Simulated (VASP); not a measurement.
Input of a VASP 6.6.1 run:

File INCAR:

```
PREC = Accurate ; ENCUT = 520
EDIFF = 1E-6 ; ISMEAR = -1
SIGMA = 0.026 ; LREAL = Auto
LASPH = True ; NELM = 80
ALGO = Normal ; ISIF = 2
LWAVE = False ; LCHARG = False
GGA = PE ; NBANDS = 66
```

Contents of KPOINTS:

```
regular mesh
0
Gamma
  2 2 2
```

File POSCAR:

```
MgHgSe2
1.0
    8.6277221453      0.0000000000      0.0000000000
    0.0000000000      8.6277221453      0.0000000000
    0.0000000000      0.0000000000      5.9854478143
Mg Se Hg
4 8 4
Direct
    0.0126369392      0.0007218591     -0.0009756998
    0.0135955931      0.4918409435      0.0193126736
    0.5034033232      0.0089535799      0.0056007505
    0.5025200078      0.5026858685     -0.0117508334
   -0.0076057155      0.2539539363      0.2443270822
    0.2575436439     -0.0037131469      0.7822004544
    0.0067753689      0.7400280042      0.2297560755
    0.2526209077      0.4987621214      0.7638420953
    0.5028202029      0.2545814484      0.2400851272
    0.7517240230     -0.0027197213      0.7685287956
    0.5043622090      0.7508614546      0.2264031100
    0.7488606948      0.5098991282      0.7661460165
    0.2524513381      0.2527489833      0.4933894826
    0.2498366271      0.7491710896      0.5055337702
    0.7456488389      0.2476479845      0.4956130422
    0.7433227325      0.7497529349      0.4968254828
```

Potentials or basis: VASP PAW PBE potentials, release 64 (Mg, Se, Hg).

Launch:

```bash
$ cat potpaw_PBE.64/Mg/POTCAR potpaw_PBE.64/Se/POTCAR potpaw_PBE.64/Hg/POTCAR > POTCAR
$ mpirun -np 1 vasp_std > vasp.out
```

Question: What does it give for the largest force?

Answer: 0.902 eV/Å.

Question: What does it give for the band gap on the k mesh?

Answer: 0.58 eV.

Question: What does it give for the pressure?

Answer: 1.8 GPa.

Stress tensor (GPa, compression positive):
```
 2.16  0.05 -0.20
 0.05  1.62 -0.01
-0.20 -0.01  1.56
```

Caveat: the k points lie up to 0.52 Å⁻¹ apart; spin-orbit coupling is left out, which moves the levels of the heavy elements. Expect the measured gap to be larger: semilocal functionals such as PBE lack the derivative discontinuity.

Run time: the PBE single point behind this (16 atoms in its input) needed 5.3 min of wall time on one MPI rank of Intel Xeon Platinum 8259CL (Skylake/Cascade Lake). The host was shared with other jobs.
